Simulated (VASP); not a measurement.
The system is B3Pd.

```xyz
4
Lattice="3.5687 0.0000 0.0000 0.0000 3.5687 0.0000 0.0000 0.0000 3.5687" Properties=species:S:1:pos:R:3 pbc="T T T"
B     1.7844    0.0000    0.0000
B     0.0000    1.7844    0.0000
B     0.0000    0.0000    1.7844
Pd    1.7844    1.7844    1.7844
```

The cell was generated, and may not be a known phase.

```yaml
Program: VASP 6.6.1
Task: relaxation of cell and atoms
Functional: PBE
Potentials_or_basis: VASP PAW PBE potentials, release 64 (B, Pd)
Cutoff: 500 eV
k_mesh: 6 × 6 × 6
Occupations: gaussian, width 0.2 eV
Spin: no spin polarisation
```

At the start: pressure -29.1 GPa; volume 11.36 Å³/atom.

Task: How do energy, volume and symmetry change on relaxing?

Result: Over 3 steps the energy falls by 291.7 meV/atom and the volume is 8.84 Å³/atom (-22.2 %); space group Pm-3m (No. 221, to 0.1 Å) before and after.

The path:
| step | energy change (eV) | largest force (eV/Å) | pressure (GPa) | volume (Å³) |
| --- | --- | --- | --- | --- |
| 1 | 0.0000 | 0.0000 | -29.11 | 45.45 |
| 2 | -1.0649 | 0.0000 | 15.58 | 33.18 |
| 3 | -1.1669 | 0.0000 | 0.16 | 35.37 |

Final structure:
```cif
data_structure
_symmetry_space_group_name_H-M 'P 1'
_symmetry_Int_Tables_number 1
_cell_length_a 3.2826
_cell_length_b 3.2826
_cell_length_c 3.2826
_cell_angle_alpha 90.000
_cell_angle_beta 90.000
_cell_angle_gamma 90.000
_cell_volume 35.37
loop_
_atom_site_label
_atom_site_type_symbol
_atom_site_fract_x
_atom_site_fract_y
_atom_site_fract_z
_atom_site_occupancy
B1 B 0.50000 0.00000 0.00000 1
B2 B 0.00000 0.50000 0.00000 1
B3 B 0.00000 0.00000 0.50000 1
Pd1 Pd 0.50000 0.50000 0.50000 1
```

Caveat: the volume moved by over 15 % at a fixed basis, so the end points are rough; an odd number of electrons without spin polarisation forces a metal; a magnetic or distorted state may lie lower.

Cost: the PBE cell relaxation behind this (4 atoms in its input) needed 60 s on one MPI rank of Intel Xeon 8259CL. Launch command: `mpirun -np 1 vasp_std > vasp.out`. The host was shared with other jobs, which can slow a run.
